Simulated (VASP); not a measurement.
# WS2 (P6_3/mmc) in VASP: relaxation of shape and atoms at fixed volume with PBE+D3(BJ)

Aim: the relaxation of shape and atoms at fixed volume of WS2 with PBE+D3(BJ).

Everything below comes from runs of VASP 6.6.1. Logs are shortened: lines on timing, memory, paths and dates and some standing lists are left out, and cuts for length are marked.

### Step 1. The cell of the first run

It takes space group P6_3/mmc (No. 194, hexagonal). The conventional cell has a = 3.185 Å, b = 3.185 Å, c = 12.264 Å, α = 90.00°, β = 90.00°, γ = 120.00°. Within 3.2 Å of W (site symmetry -6m2) lie 6 S at 2.43 Å and 6 W at 3.19 Å. Within 3.2 Å of S (site symmetry 3m) lie 3 W at 2.43 Å and 7 S at 3.18 to 3.19 Å.

### Step 2. Relaxation of shape and atoms at fixed volume, PBE+D3(BJ) (17.96 Å³/atom)

INCAR reads:

```
SYSTEM = WS2
  ALGO = Normal
  EDIFF = 1E-6
  EDIFFG = -0.01
  ENCUT = 600
  GGA = PE
  IBRION = 2
  ISIF = 4
  ISMEAR = 0
  IVDW = 12
  LASPH = .TRUE.
  LCHARG = .FALSE.
  LREAL = .FALSE.
  LWAVE = .FALSE.
  NELM = 80
  NSW = 50
  PREC = Accurate
  SIGMA = 0.02
```

KPOINTS reads:

```
k-points
0
G
  12 12 4
  0 0 0
```

POSCAR reads:

```
WS2
1.0
    3.1850169551      0.0000000000      0.0000000000
   -1.5925084776      2.7583055946      0.0000000000
    0.0000000000      0.0000000000     12.2635286994
W S
2 4
Direct
    0.3333333333      0.6666666667      0.2500000000
    0.6666666667      0.3333333333      0.7500000000
    0.3333333333      0.6666666667      0.6203061686
    0.6666666667      0.3333333333      0.1203061686
    0.3333333333      0.6666666667      0.8796938314
    0.6666666667      0.3333333333      0.3796938314
```

Potentials or basis: VASP PAW PBE potentials, release 64 (W_sv, S).

Run with:

```bash
$ cat potpaw_PBE.64/W_sv/POTCAR potpaw_PBE.64/S/POTCAR > POTCAR
$ mpirun -np 1 vasp_std > vasp.out
```

OUTCAR:

```text
SYSTEM = WS2
   EDIFF = 1E-6
   EDIFFG = -0.01
   ENCUT = 600
   GGA = PE
   IBRION = 2
   ISIF = 4
   ISMEAR = 0
   IVDW = 12
   LASPH = .TRUE.
   LREAL = .FALSE.
   NELM = 80
   NSW = 50
   PREC = Accurate
 IVDW          = 12

 ion  position               nearest neighbor table
   1  0.333  0.667  0.250-   4 2.43   6 2.43   4 2.43   6 2.43   4 2.43   6 2.43
   2  0.667  0.333  0.750-   3 2.43   5 2.43   3 2.43   5 2.43   3 2.43   5 2.43
   3  0.333  0.667  0.620-   2 2.43   2 2.43   2 2.43
   4  0.667  0.333  0.120-   1 2.43   1 2.43   1 2.43
   5  0.333  0.667  0.880-   2 2.43   2 2.43   2 2.43
   6  0.667  0.333  0.380-   1 2.43   1 2.43   1 2.43

  LATTYP: Found a hexagonal cell.
 ALAT       =     3.1850169551
 C/A-ratio  =     3.8503809783

  Lattice vectors:

 A1 = (   3.1850169551,   0.0000000000,   0.0000000000)
 A2 = (  -1.5925084776,   2.7583055946,   0.0000000000)
 A3 = (   0.0000000000,   0.0000000000,  12.2635286994)

Analysis of symmetry for initial positions (statically):
=====================================================================
 Subroutine PRICEL returns:
 Original cell was already a primitive cell.

 Routine SETGRP: Setting up the symmetry group for a
 hexagonal supercell.

 Subroutine GETGRP returns: Found 24 space group operations
 (whereof 12 operations were pure point group operations)
 out of a pool of 24 trial point group operations.

The static configuration has the point symmetry D_3d.
 The point group associated with its full space group is D_6h.

Analysis of symmetry for dynamics (positions and initial velocities):
=====================================================================
 Subroutine PRICEL returns:
 Original cell was already a primitive cell.

 Routine SETGRP: Setting up the symmetry group for a
 hexagonal supercell.

 Subroutine GETGRP returns: Found 24 space group operations
 (whereof 12 operations were pure point group operations)
 out of a pool of 24 trial point group operations.

The dynamic configuration has the point symmetry D_3d.
 The point group associated with its full space group is D_6h.

 Subroutine INISYM returns: Found 24 space group operations
 (whereof 12 operations are pure point group operations),
 and found     1 'primitive' translations

----------------------------------------------------------------------------------------

                                     Primitive cell

  volume of cell :     107.7382

  direct lattice vectors                    reciprocal lattice vectors
     3.185016955  0.000000000  0.000000000     0.313970071  0.181270705  0.000000000
    -1.592508478  2.758305595  0.000000000     0.000000000  0.362541410  0.000000000
     0.000000000  0.000000000 12.263528699     0.000000000  0.000000000  0.081542599

  length of vectors
     3.185016955  3.185016955 12.263528699     0.362541410  0.362541410  0.081542599

  position of ions in fractional coordinates (direct lattice)
     0.333333333  0.666666667  0.250000000
     0.666666667  0.333333333  0.750000000
     0.333333333  0.666666667  0.620306169
     0.666666667  0.333333333  0.120306169
     0.333333333  0.666666667  0.879693831
     0.666666667  0.333333333  0.379693831

  ion indices of the primitive-cell ions
   primitive index   ion index
                 1           1
                 2           2
                 3           3
                 4           4
                 5           5
                 6           6

----------------------------------------------------------------------------------------

 KPOINTS: k-points

Automatic generation of k-mesh.
 Grid dimensions read from file:
 generate k-points for:   12   12    4

 Generating k-lattice:

  Cartesian coordinates                     Fractional coordinates (reciprocal lattice)
     0.026164173  0.015105892  0.000000000     0.083333333  0.000000000  0.000000000
     0.000000000  0.030211784  0.000000000     0.000000000  0.083333333  0.000000000
     0.000000000  0.000000000  0.020385650     0.000000000  0.000000000  0.250000000

  Length of vectors
     0.030211784  0.030211784  0.020385650

  Shift w.r.t. Gamma in fractional coordinates (k-lattice)
     0.000000000  0.000000000  0.000000000

 Subroutine IBZKPT returns following result:
 ===========================================

 Found     57 irreducible k-points:

 Following reciprocal coordinates:
            Coordinates               Weight
  0.000000  0.000000  0.000000      1.000000
  0.083333  0.000000  0.000000      6.000000
  0.166667 -0.000000  0.000000      6.000000
  0.250000 -0.000000  0.000000      6.000000
  0.333333  0.000000  0.000000      6.000000
  0.416667 -0.000000  0.000000      6.000000
[... 16 lines left out ...]
  0.250000 -0.000000  0.250000     12.000000
  0.333333  0.000000  0.250000     12.000000
 [... further k-points ...]
   k-points           NKPTS =     57   k-points in BZ     NKDIM =     57   number of bands    NBANDS=     31
   number of dos      NEDOS =    301   number of ions     NIONS =      6
   total plane-waves  NPLWV =  76832
   dimension x,y,z NGX =    28 NGY =   28 NGZ =   98
   dimension x,y,z NGXF=    56 NGYF=   56 NGZF=  196
   ions per type =               2   4
   NGX,Y,Z   is equivalent  to a cutoff of  14.61, 14.61, 13.29 a.u.
   NGXF,Y,Z  is equivalent  to a cutoff of  29.23, 29.23, 26.57 a.u.
 SYSTEM =  WS2
   PREC   = accura    normal or accurate (medium, high low for compatibility)
   ISTART =      0    job   : 0-new  1-cont  2-samecut
   ICHARG =      2    charge: 1-file 2-atom 10-const
   ISPIN  =      1    spin polarized calculation?
   LNONCOLLINEAR =      F non collinear calculations
   LSORBIT =      F    spin-orbit coupling
   LASPH  =      T    aspherical Exc in radial PAW
   ENCUT  =  600.0 eV  44.10 Ry    6.64 a.u.   6.36  6.36 24.49*2*pi/ulx,y,z
   NELM   =     80;   NELMIN=  2; NELMDL= -5     # of ELM steps
   EDIFF  = 0.1E-05   stopping-criterion for ELM
   LREAL  =      F    real-space projection
   EDIFFG = -.1E-01   stopping-criterion for IOM
   NSW    =     50    number of steps for IOM
   IBRION =      2    ionic relax: 0-MD 1-quasi-New 2-CG
   NFREE  =      1    steps in history (QN), initial steepest desc. (CG)
   ISIF   =      4    stress and relaxation
   ISYM   =      2    0-nonsym 1-usesym 2-fastsym
   POTIM  = 0.5000    time-step for ionic-motion
   TEBEG  =    0.0;   TEEND  =   0.0 temperature during run
   PSTRESS=    0.0 pullay stress
   NELECT =      52.0000    total number of electrons
   NUPDOWN=      -1.0000    fix difference up-down
   EMIN   =  10.00;   EMAX   =-10.00  energy-range for DOS
   EFERMI =   0.00;   METHOD = LEGACY
   ISMEAR =     0;   SIGMA  =   0.02  broadening in eV -4-tet -1-fermi 0-gaus
   EFERMI_NEDOS =   21; number of points for ismear=-14 and -15
   IALGO  =     38    algorithm
   IMIX   =      4    mixing-type and parameters
     AMIX     =   0.40;   BMIX     =  1.00
     AMIX_MAG =   1.60;   BMIX_MAG =  1.00
  volume/ion in A,a.u.               =      17.96       121.18
  Fermi-wavevector in a.u.,A,eV,Ry     =   1.284161  2.426712 22.436946  1.649069
  Thomas-Fermi vector in A             =   2.416371
   LORBIT       =      0    0 simple, 1 ext, 2 COOP (PROOUT), +10 PAW based schemes
   GGA     = PE    functional components
   LHFCALC =     F    Hartree Fock is set to
   AEXX    =    0.0000 exact exchange contribution
   IVDW    =    12    specifies the selected vdW correction
   LEPSILON=     F    determine dielectric tensor
   LRPA    =     F    only Hartree local field effects (RPA)
 conjugate gradient relaxation of ions
 non-spin polarized calculation
 Gauss-broadening in eV      SIGMA  =   0.02
  energy-cutoff  :      600.00
  volume of cell :      107.74
 maximum number of plane-waves:      3631
 NGX is ok and might be reduce to    28
   NGX = 13   NGY = 13   NGZ = 49

--------------------------------------- Ionic step        1  -------------------------------------------

 number of electron      51.9999997 magnetization

 Free energy of the ion-electron system (eV)
  ---------------------------------------------------
  ext. energy  EPLUGINS =         0.00000000
  ---------------------------------------------------
  free energy    TOTEN  =       -47.22406146 eV

  energy without entropy =      -47.22406146  energy(sigma->0) =      -47.22406146

------------------------ aborting loop because EDIFF is reached ----------------------------------------

 Edisp (eV)   -2.53108

 E8    (eV) :    -1.0634

  FORCE on cell =-STRESS in cart. coord.  units (eV):
  Direction    XX          YY          ZZ          XY          YZ          ZX
  --------------------------------------------------------------------------------------
  -------------------------------------------------------------------------------------
  Total      -3.02317    -3.02317    -3.38746     0.00000    -0.00000    -0.00000
  in kB     -44.95757   -44.95757   -50.37502     0.00000    -0.00000    -0.00000
  external pressure =      -46.76 kB  Pullay stress =        0.00 kB
[... 157 lines left out ...]
  energy  without entropy=      -49.7865935502  energy(sigma->0) =      -49.78659355

--------------------------------------- Ionic step        5  -------------------------------------------

 number of electron      51.9999993 magnetization

 Free energy of the ion-electron system (eV)
  ---------------------------------------------------
  ext. energy  EPLUGINS =         0.00000000
  ---------------------------------------------------
  free energy    TOTEN  =       -47.26007674 eV

  energy without entropy =      -47.26007674  energy(sigma->0) =      -47.26007674

 E-fermi :   7.4166     XC(G=0): -10.8812

 val. band max:        7.2914383406   @ k =   0.0000   0.0000   0.0000
 cond. band min:       8.3150136762   @ k =   0.1667   0.1667   0.0000
 fundamental gap:      1.0235753356
 Fermi energy:         7.4165549929

 k-point     1 :       0.0000    0.0000    0.0000
  band No.  band energies     occupation
      1     -67.3092      2.00000
      2     -67.3092      2.00000
      3     -31.5566      2.00000
      4     -31.5565      2.00000
      5     -31.3906      2.00000
      6     -31.3906      2.00000
[... 805 lines left out ...]
     30       9.5677      0.00000
     31      10.2636      0.00000

 [... further k-points ...]

------------------------ aborting loop because EDIFF is reached ----------------------------------------

 Edisp (eV)   -2.52894

 E8    (eV) :    -1.0623

  FORCE on cell =-STRESS in cart. coord.  units (eV):
  Direction    XX          YY          ZZ          XY          YZ          ZX
  --------------------------------------------------------------------------------------
  -------------------------------------------------------------------------------------
  Total      -0.83835    -0.83835    -0.79276     0.00000     0.00000     0.00000
  in kB     -12.46716   -12.46716   -11.78916     0.00000     0.00000     0.00000
  external pressure =      -12.24 kB  Pullay stress =        0.00 kB
[... 21 lines left out ...]
  FREE ENERGIE OF THE ION-ELECTRON SYSTEM (eV)
  ---------------------------------------------------
  free  energy   TOTEN  =       -49.7890216422 eV

  energy  without entropy=      -49.7890216422  energy(sigma->0) =      -49.78902164

 reached required accuracy - stopping structural energy minimisation
```

It took 4.9 min on 1 thread of Intel Xeon 6975P-C (Granite Rapids), shared host; peak memory 0.41 GiB.

What came out:

```
Free energy                  : -49.7890 eV
Energy gained by relaxing    : 5.6 meV/atom
Ionic steps                  : 5
Pressure after relaxing      : -1.2 GPa
Largest force after relaxing : 0.007 eV/Å
Band gap on the k mesh       : 1.02 eV (least direct gap 1.81 eV)
Dispersion energy per atom   : -0.421 eV
```

Forces in eV/Å, atoms in the order of the input:
```
W    0.000  0.000  0.000
W    0.000  0.000  0.000
S    0.000  0.000 -0.007
S    0.000  0.000 -0.007
S    0.000  0.000  0.007
S    0.000  0.000  0.007
```

Step by step:
| step | energy change (eV) | largest force (eV/Å) | pressure (GPa) | volume (Å³) |
| --- | --- | --- | --- | --- |
| 1 | 0.0000 | 0.4933 | -4.68 | 107.74 |
| 2 | -0.0218 | 0.0133 | -2.30 | 107.74 |
| 3 | -0.0220 | 0.0325 | -2.49 | 107.74 |
| 4 | -0.0315 | 0.0099 | -1.81 | 107.74 |
| 5 | -0.0339 | 0.0070 | -1.22 | 107.74 |

Final structure:
```
W S
1.0
     3.16585    0.00000    0.00000
    -1.58293    2.74171    0.00000
     0.00000    0.00000   12.41246
W S
2 4
Direct
  0.33333 0.66667 0.25000
  0.66667 0.33333 0.75000
  0.33333 0.66667 0.62326
  0.66667 0.33333 0.12326
  0.33333 0.66667 0.87674
  0.66667 0.33333 0.37674
```

Levels at points of the mesh, in eV from the valence-band top:
| k point | band 24 | band 25 | band 26 | band 27 | band 28 | band 29 |
| --- | --- | --- | --- | --- | --- | --- |
| (0.00, 0.00, 0.00) | -1.53 | -1.15 | 0.00 | 2.31 | 2.31 | 2.32 |
| (0.50, 0.00, 0.00) | -1.76 | -1.66 | -1.49 | 2.31 | 2.35 | 2.61 |
| (0.00, 0.00, 0.50) | -2.19 | -0.31 | -0.31 | 2.30 | 2.30 | 2.30 |
| (0.50, 0.00, 0.50) | -1.85 | -1.56 | -1.56 | 2.33 | 2.33 | 2.77 |

Caveat: spin-orbit coupling is left out, which moves the levels of the heavy elements. A k mesh can miss the band edges.
